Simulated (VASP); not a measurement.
# Zr2BN3 (P-3m1) in VASP: a series of runs

The runs below take Zr2BN3 through single point, relaxation of cell and atoms, with PBE.

Program: VASP 6.6.1. These are calculated values, not measurements. Logs are shortened: lines on timing, memory, paths and dates and some standing lists are left out, and cuts for length are marked.

### Step 1. The cell of the first run

It takes space group P-3m1 (No. 164, trigonal). The conventional cell has a = 3.053 Å, b = 3.053 Å, c = 7.529 Å, α = 90.00°, β = 90.00°, γ = 120.00°. Zr (site symmetry 3m) has 6 N at 2.21 to 2.30 Å and 3 B at 3.00 Å and 9 Zr at 3.05 to 3.19 Å within 3.2 Å. Within 2.7 Å of B (site symmetry -3m) lie 6 N at 2.00 Å. Within 2.7 Å of N (site symmetry 3m) lie 3 B at 2.00 Å and 3 Zr at 2.30 Å and 3 N at 2.60 Å. Within 2.9 Å of N (site symmetry -3m) lie 6 Zr at 2.21 Å.

The cell was generated, and may not be a known phase.

### Step 2. Single point, PBE, collinear spin

INCAR reads:

```
ALGO = Normal ; EDIFF = 1E-6
ENCUT = 520 ; GGA = PE
ISIF = 2 ; ISMEAR = 0
ISPIN = 2 ; LASPH = True
LCHARG = True ; LELF = True
LMAXMIX = 4 ; LORBIT = 11
LREAL = False ; LVHAR = True
LWAVE = False ; MAGMOM = 1 1 0 0 0 0
NBANDS = 34 ; NELM = 150
PREC = Accurate ; SIGMA = 0.1
```

KPOINTS reads:

```
k-points
0
Gamma
  6 6 2
```

POSCAR reads:

```
Zr2BN3
1.0
    3.0534742511      0.0000000000      0.0000000000
   -1.5267371256      2.6443862713      0.0000000000
    0.0000000000      0.0000000000      7.5286893456
Zr B N
2 1 3
Direct
    0.3333333333      0.6666666667      0.6768056550
    0.6666666667      0.3333333333      0.3231943450
    0.0000000000      0.0000000000      0.0000000000
    0.3333333333      0.6666666667      0.1265784063
    0.6666666667      0.3333333333      0.8734215937
    0.0000000000      0.0000000000      0.5000000000
```

Potentials or basis: VASP PAW PBE potentials, release 64 (Zr_sv, B, N).

The run is started by

```bash
$ cat potpaw_PBE.64/Zr_sv/POTCAR potpaw_PBE.64/B/POTCAR potpaw_PBE.64/N/POTCAR > POTCAR
$ mpirun -np 1 vasp_std > vasp.out
```

OUTCAR:

```text
EDIFF = 1E-6
   ENCUT = 520
   GGA = PE
   ISIF = 2
   ISMEAR = 0
   ISPIN = 2
   LASPH = True
   LORBIT = 11
   LREAL = False
   NELM = 150
   PREC = Accurate

 ion  position               nearest neighbor table
   1  0.333  0.667  0.677-   6 2.21   6 2.21   6 2.21   5 2.30   5 2.30   5 2.30   3 3.00   3 3.00
                             3 3.00   2 3.19   2 3.19   2 3.19
   2  0.667  0.333  0.323-   6 2.21   6 2.21   6 2.21   4 2.30   4 2.30   4 2.30   3 3.00   3 3.00
                             3 3.00   1 3.19   1 3.19   1 3.19
   3  0.000  0.000  0.000-   1 3.00   2 3.00   2 3.00   1 3.00   2 3.00   1 3.00
   4  0.333  0.667  0.127-   2 2.30   2 2.30   2 2.30
   5  0.667  0.333  0.873-   1 2.30   1 2.30   1 2.30
   6  0.000  0.000  0.500-   1 2.21   2 2.21   2 2.21   1 2.21   2 2.21   1 2.21

  LATTYP: Found a hexagonal cell.
 ALAT       =     3.0534742511
 C/A-ratio  =     2.4656141583

  Lattice vectors:

 A1 = (   3.0534742511,   0.0000000000,   0.0000000000)
 A2 = (  -1.5267371256,   2.6443862713,   0.0000000000)
 A3 = (   0.0000000000,   0.0000000000,   7.5286893456)

Analysis of symmetry for initial positions (statically):
=====================================================================
 Subroutine PRICEL returns:
 Original cell was already a primitive cell.

 Routine SETGRP: Setting up the symmetry group for a
 hexagonal supercell.

 Subroutine GETGRP returns: Found 12 space group operations
 (whereof 12 operations were pure point group operations)
 out of a pool of 24 trial point group operations.

The static configuration has the point symmetry D_3d.

Analysis of symmetry for dynamics (positions and initial velocities):
=====================================================================
 Subroutine PRICEL returns:
 Original cell was already a primitive cell.

 Routine SETGRP: Setting up the symmetry group for a
 hexagonal supercell.

 Subroutine GETGRP returns: Found 12 space group operations
 (whereof 12 operations were pure point group operations)
 out of a pool of 24 trial point group operations.

The dynamic configuration has the point symmetry D_3d.

Analysis of structural, dynamic, and magnetic symmetry:
=====================================================================
 Subroutine PRICEL returns:
 Original cell was already a primitive cell.

 Routine SETGRP: Setting up the symmetry group for a
 hexagonal supercell.

 Subroutine GETGRP returns: Found 12 space group operations
 (whereof 12 operations were pure point group operations)
 out of a pool of 24 trial point group operations.

The overall configuration has the point symmetry D_3d.

[... 135 lines left out ...]

 number of electron      41.9999996 magnetization       0.0000006

 Free energy of the ion-electron system (eV)
  ---------------------------------------------------
  ext. energy  EPLUGINS =         0.00000000
  ---------------------------------------------------
  free energy    TOTEN  =       -51.76984032 eV

  energy without entropy =      -51.76490145  energy(sigma->0) =      -51.76737089

 E-fermi :  11.1867     XC(G=0): -12.6120

 val. band max:       11.1086361630   @ k =   0.1667   0.1667   0.0000
 cond. band min:      11.3181846421   @ k =   0.0000   0.0000   0.5000
 fundamental gap:      0.2095484791
 Fermi energy:        11.1866977882

 spin component 1

 k-point     1 :       0.0000    0.0000    0.0000
  band No.  band energies     occupation
      1     -38.2113      1.00000
      2     -38.1196      1.00000
      3     -16.9640      1.00000
      4     -16.1586      1.00000
      5     -15.6994      1.00000
      6     -15.6994      1.00000
[... 493 lines left out ...]
     32      19.1524      0.00000
     33      19.1524      0.00000
 Fermi energy:        11.1866977882

 spin component 2

 k-point     1 :       0.0000    0.0000    0.0000
  band No.  band energies     occupation
      1     -38.2112      1.00000
      2     -38.1195      1.00000
      3     -16.9640      1.00000
      4     -16.1586      1.00000
      5     -15.6994      1.00000
      6     -15.6994      1.00000
[... 493 lines left out ...]
     32      19.1524      0.00000
     33      19.1524      0.00000
 [bands above 33 left out]

------------------------ aborting loop because EDIFF is reached ----------------------------------------

  FORCE on cell =-STRESS in cart. coord.  units (eV):
  Direction    XX          YY          ZZ          XY          YZ          ZX
  --------------------------------------------------------------------------------------
  -------------------------------------------------------------------------------------
  Total        0.0697949      0.0697949      0.1897956     -0.0000000      0.0000000      0.0000000
  in kB        1.8394829      1.8394829      5.0021660     -0.0000000      0.0000000      0.0000000
  external PRESSURE =       2.8937106 kB  Pullay stress =       0.0000000 kB

 VOLUME and BASIS-vectors are now :
 -----------------------------------------------------------------------------
  energy-cutoff  :      520.00
  volume of cell :       60.79
      direct lattice vectors                 reciprocal lattice vectors
     3.053474251  0.000000000  0.000000000     0.327495802  0.189079790  0.000000000
    -1.526737126  2.644386271  0.000000000     0.000000000  0.378159579  0.000000000
     0.000000000  0.000000000  7.528689346     0.000000000  0.000000000  0.132825244

 POSITION                                       TOTAL-FORCE (eV/Angst)
 -----------------------------------------------------------------------------------
     -0.00000      1.76292      5.09546        -0.000000     -0.000000      0.084059
      1.52674      0.88146      2.43323        -0.000000      0.000000     -0.084059
      0.00000      0.00000      0.00000         0.000000      0.000000      0.000000
     -0.00000      1.76292      0.95297         0.000000      0.000000     -0.010188
      1.52674      0.88146      6.57572         0.000000      0.000000      0.010188
      0.00000      0.00000      3.76434         0.000000      0.000000      0.000000
 -----------------------------------------------------------------------------------
    total drift:                                0.000000     -0.000000      0.000000

  FREE ENERGIE OF THE ION-ELECTRON SYSTEM (eV)
  ---------------------------------------------------
  free  energy   TOTEN  =       -51.7698403223 eV

  energy  without entropy=      -51.7649014515  energy(sigma->0) =      -51.76737089

 total charge

# of ion       s       p       d       tot
------------------------------------------
    1        2.178   6.042   1.770   9.990
    2        2.178   6.042   1.770   9.990
    3        0.547   0.761   0.000   1.308
    4        1.258   2.390   0.000   3.648
    5        1.258   2.390   0.000   3.648
    6        1.255   2.525   0.000   3.780
--------------------------------------------------
tot          8.674  20.152   3.539  32.365

 magnetization (x)

# of ion       s       p       d       tot
------------------------------------------
    1       -0.000  -0.000   0.000   0.000
    2       -0.000  -0.000   0.000   0.000
    3        0.000   0.000   0.000   0.000
    4       -0.000  -0.000   0.000  -0.000
    5       -0.000  -0.000   0.000  -0.000
    6        0.000   0.000   0.000   0.000
--------------------------------------------------
tot         -0.000  -0.000   0.000  -0.000
```

Run time: 26 s. Hardware: 1 thread of Intel Xeon 6975P-C (Granite Rapids), shared host; peak memory 0.22 GiB.

What came out:

```
Free energy                                           : -51.7698 eV
Pressure                                              : 0.3 GPa
Largest force                                         : 0.084 eV/Å
Band gap on the k mesh                                : zero (filled and empty bands overlap)
Net moment                                            : 0.00 μB per cell
Valence electrons inside the program's atomic spheres : Zr 9.99; B 1.31; N 3.65, 3.78 (each value once)
```

Forces on the atoms (eV/Å):
```
Zr   0.000  0.000  0.084
Zr   0.000  0.000 -0.084
B    0.000  0.000  0.000
N    0.000  0.000 -0.010
N    0.000  0.000  0.010
N    0.000  0.000  0.000
```

Caveat: the k points lie up to 0.42 Å⁻¹ apart, too coarse for converged energies and pressures of a metal.

### Step 3. Single point, PBE

INCAR reads:

```
SYSTEM = Zr2BN3
ALGO = Normal
EDIFF = 1E-6
ENCUT = 520
GGA = PE
ISIF = 2
ISMEAR = 0
LASPH = .TRUE.
LCHARG = .FALSE.
LREAL = .FALSE.
LWAVE = .FALSE.
NBANDS = 30
NELM = 60
PREC = Accurate
SIGMA = 0.1
```

KPOINTS reads:

```
k-points
0
G
  12 12 6
  0 0 0
```

POSCAR reads:

```
Zr2BN3
1.0
    3.0520519941      0.0000000000      0.0000000000
   -1.5260259971      2.6431545605      0.0000000000
    0.0000000000      0.0000000000      7.5505902740
Zr B N
2 1 3
Direct
    0.3333333333      0.6666666667      0.6769882853
    0.6666666667      0.3333333333      0.3230117147
    0.0000000000      0.0000000000      0.0000000000
    0.3333333333      0.6666666667      0.1266300407
    0.6666666667      0.3333333333      0.8733699593
    0.0000000000      0.0000000000      0.5000000000
```

Potentials or basis: VASP PAW PBE potentials, release 64 (Zr_sv, B, N).

The run is started by

```bash
$ cat potpaw_PBE.64/Zr_sv/POTCAR potpaw_PBE.64/B/POTCAR potpaw_PBE.64/N/POTCAR > POTCAR
$ mpirun -np 1 vasp_std > vasp.out
```

It took 65 s on 1 thread of Intel Xeon 6975P-C (Granite Rapids), shared host; peak memory 0.27 GiB.

The run converged. Its results:

* Free energy: -51.7390 eV
* Pressure: 0.2 GPa
* Largest force: 0.011 eV/Å
* Band gap on the k mesh: zero (bands 21 and 22 overlap by 1.21 eV)

Forces in eV/Å, atoms in the order of the input:
```
Zr   0.000  0.000  0.007
Zr   0.000  0.000 -0.007
B    0.000  0.000  0.000
N    0.000  0.000 -0.011
N    0.000  0.000  0.011
N    0.000  0.000  0.000
```

Levels at points of the mesh, in eV from the Fermi level:
```tsv
k point	band 17	band 18	band 19	band 20	band 21	band 22	band 23	band 24	band 25	band 26
(0.00, 0.00, 0.00)	-3.27	-2.70	-2.70	-1.70	-0.82	0.49	0.49	0.97	1.92	2.25
(0.50, 0.00, 0.00)	-4.28	-3.49	-3.34	-2.86	-2.63	0.80	1.61	3.98	4.38	4.64
(0.00, 0.00, 0.50)	-3.36	-3.36	-2.49	-2.49	0.06	0.65	0.65	1.61	1.69	1.75
(0.50, 0.00, 0.50)	-5.23	-5.18	-2.59	-2.24	-1.90	0.13	2.00	3.46	3.76	4.45
```

### Step 4. Single point, PBE

INCAR reads:

```
PREC = Accurate
ENCUT = 520
EDIFF = 1E-7
ISMEAR = 0
SIGMA = 0.1
LREAL = False
LASPH = True
NELM = 100
ALGO = Normal
ISIF = 2
LWAVE = False
LCHARG = False
GGA = PE
NBANDS = 30
```

KPOINTS reads:

```
Automatic mesh
0
Gamma
  12 12 6
```

POSCAR is that of step 3.

The run is started by

```bash
$ cat potpaw_PBE.64/Zr_sv/POTCAR potpaw_PBE.64/B/POTCAR potpaw_PBE.64/N/POTCAR > POTCAR
$ mpirun -np 1 vasp_std > vasp.out
```

Wall time 78 s (1 thread of Intel Xeon 6975P-C (Granite Rapids), shared host); peak memory 0.28 GiB.

The run converged. Its results:

```yaml
Free_energy: -51.7390 eV
Pressure: 0.2 GPa
Largest_force: 0.011 eV/Å
Band_gap_on_the_k_mesh: zero (bands 21 and 22 overlap by 1.21 eV)
```

Forces on the atoms (eV/Å):
```
Zr   0.000  0.000  0.007
Zr   0.000  0.000 -0.007
B    0.000  0.000  0.000
N    0.000  0.000 -0.011
N    0.000  0.000  0.011
N    0.000  0.000  0.000
```

Levels at points of the mesh, in eV from the Fermi level:
| k point | band 19 | band 20 | band 21 | band 22 | band 23 | band 24 |
| --- | --- | --- | --- | --- | --- | --- |
| (0.00, 0.00, 0.00) | -2.70 | -1.70 | -0.82 | 0.49 | 0.49 | 0.97 |
| (0.50, 0.00, 0.00) | -3.34 | -2.86 | -2.63 | 0.80 | 1.61 | 3.98 |
| (0.00, 0.00, 0.50) | -2.49 | -2.49 | 0.06 | 0.65 | 0.65 | 1.61 |
| (0.50, 0.00, 0.50) | -2.59 | -2.24 | -1.90 | 0.13 | 2.00 | 3.46 |

(Continued in part 2 of 3.)

The gap in the log of VASP goes by the Fermi energy; the results here count the filled bands.